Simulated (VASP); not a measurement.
Runs of VASP 6.6.1 on BaTiO3. The cells are those of the table. 

```csv
task,level,potentials or basis,cell,k mesh,cutoff (eV),gap on the mesh (eV),pressure (GPa),largest force (eV/Å)
single point,PBE,"VASP PAW PBE potentials, release 64 (Ba_sv, Ti_sv, O_h)","a = 3.753, b = 4.526, c = 3.794 Å, angles 93.5, 80.3, 98.0°, 5 atoms",6 × 5 × 6,1340,(b),19.8,0.75
single point,PBE,"VASP PAW PBE potentials, release 64 (Ba_sv, Ti_sv, O_h)","a = 3.757, b = 4.528, c = 3.796 Å, angles 93.6, 79.9, 98.4°, 5 atoms",6 × 5 × 6,1340,(a),20.1,0.76
single point,PBE,"VASP PAW PBE potentials, release 64 (Ba_sv, Ti_sv, O_h)","a = 3.761, b = 4.530, c = 3.798 Å, angles 93.6, 79.5, 98.8°, 5 atoms",6 × 5 × 6,1340,0.39,20.4,0.77
relaxation of cell and atoms,LDA,"VASP PAW LDA potentials, release 64 (Ba_sv, Ti_sv, O)","relaxed from a = 3.753, b = 4.526, c = 3.794 Å, angles 93.5, 80.3, 98.0°, 5 atoms",7 × 6 × 7,600,2.00,0.1,0.01
```

Alike in all rows: no spin polarisation; smearing fermi-dirac 0.05 eV.

Problem. Fill in the values left out.

Solution. (a) 0.46; (b) 0.52.

Caveats: spin-orbit coupling is left out, which moves the levels of the heavy elements; the stress differs along the axes, from 8 to 33 GPa (at least some runs); the stress differs along the axes, from 9 to 33 GPa (at least some runs).

A k mesh can miss the band edges, and the runs leave out spin-orbit coupling on Ba.

Wall times with 5 atoms in the input: PBE single point (3 runs), 5.3 to 6.2 min each on one MPI rank of Intel Xeon 6975P-C (Granite Rapids); LDA cell relaxation, 74 min on one MPI rank of virtual AMD Turin. Launch command: `mpirun -np 1 vasp_std > vasp.out`. The times give a sense of scale, and aren't a controlled comparison. The hosts were shared with other jobs, which can slow a run.
